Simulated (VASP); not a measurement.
Set up this calculation in VASP 6.6.1, as the native input.

```
Task                   : single point
Functional             : PBE
Dispersion             : D3(BJ)
Potentials or basis    : VASP PAW PBE potentials, release 64 (Al, As)
Cutoff                 : 400 eV
k mesh                 : 9 × 9 × 1
Occupations            : gaussian, width 0.05 eV
Spin                   : no spin polarisation
Dipole correction      : yes
Further INCAR settings : ALGO = Normal; EDIFF = 1e-06; NBANDS = 16; NELMDL = -8
```

The structure of AlAs lies in POSCAR:

```
AlAs
1.0
    4.0381638297      0.0000000000      0.0000000000
   -2.0190819148      3.4971524611      0.0000000000
    0.0000000000      0.0000000000     18.4172773816
Al As
2 2
Direct
    0.3333333333      0.6666666667      0.2692384215
    0.2222222222      1.1111111111      0.5042698326
    0.6666666667      0.3333333333      0.2443357890
    0.5555555556      0.7777777778      0.4793672000
```

This cell differs from its parent crystal: layers slid over each other.

The input as run:

INCAR

```
PREC     = Accurate       # precision mode
ENCUT    = 400            # plane-wave cutoff, eV
EDIFF    = 1E-6           # SCF threshold, eV
ISMEAR   = 0              # smearing method
SIGMA    = 0.05           # smearing width, eV
LREAL    = False          # projectors in reciprocal space
LASPH    = True           # aspherical terms in the spheres
NELM     = 120            # most SCF steps
ALGO     = Normal         # electronic algorithm
ISIF     = 2              # what is computed and relaxed
LWAVE    = False          # write WAVECAR
LCHARG   = False          # write CHGCAR
LDIPOL   = True         
IDIPOL   = 3            
DIPOL    = 0.5 0.5 0.374
GGA      = PE             # functional
IVDW     = 12             # dispersion correction
NBANDS   = 16             # bands
GGA_COMPAT= False        
NELMDL   = -8
```

KPOINTS

```
regular mesh
0
Gamma
  9 9 1
```

Potentials or basis: VASP PAW PBE potentials, release 64 (Al, As).

Launch:

```sh
$ cat potpaw_PBE.64/Al/POTCAR potpaw_PBE.64/As/POTCAR > POTCAR
$ mpirun -np 1 vasp_std > vasp.out
```

Results of the run:

```yaml
Largest_force: 0.186 eV/Å
Band_gap_on_the_k_mesh: 0.88 eV (least direct gap 1.16 eV)
Dispersion_energy_per_atom: -0.175 eV
```

Caveat: the cell differs from its parent crystal (layers slid over each other).

Run time: 4.1 min on 1 thread of Intel Xeon 8481C, with other jobs on the host, peak memory 0.31 GiB.
